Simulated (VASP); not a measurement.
Runs of VASP 6.6.1 on GaN. The structure is that of space group Cm (No. 8), or close to it. The cells are those of the table. 

```csv
cell,gap on the mesh (eV),pressure (GPa),largest force (eV/Å)
"a = 3.218, b = 3.218, c = 11.289 Å, angles 71.3, 71.3, 60.0°, 8 atoms",(c),-0.4,(d)
"a = 3.218, b = 3.218, c = 10.979 Å, angles 75.1, 75.1, 60.0°, 8 atoms",0.69,-0.4,0.92
"a = 3.218, b = 3.218, c = 10.496 Å, angles 87.8, 87.8, 60.0°, 8 atoms",1.57,-0.3,0.69
"a = 3.218, b = 3.218, c = 10.527 Å, angles 85.6, 85.6, 60.0°, 8 atoms",(b),-0.8,1.19
"a = 3.218, b = 3.218, c = 11.469 Å, angles 69.5, 69.5, 60.0°, 8 atoms",1.13,(a),1.57
```

Alike in all rows: task single point; level PBE; potentials or basis VASP PAW PBE potentials, release 64 (Ga_d, N); no spin polarisation; k mesh 10 × 10 × 3; cutoff (eV) 520; smearing gaussian 0.05 eV.

**Question.** Fill in the values left out.

**Answer.** (a) -0.6; (b) 1.31; (c) 0.74; (d) 1.35.

Caveats: forces of over 1 eV/Å act on the atoms, so gaps and moduli don't describe the material at rest (some runs).

A k mesh can miss the band edges, and the runs leave out spin-orbit coupling on Ga.

Cost: 5 timed runs behind this (PBE single point; inputs of 8 atoms) took 4.7 to 6.9 min of wall time each (median 5.5 min), on one MPI rank of various Intel Xeon processors. Launch command: `mpirun -np 1 vasp_std > vasp.out`. The hosts were shared with other jobs.
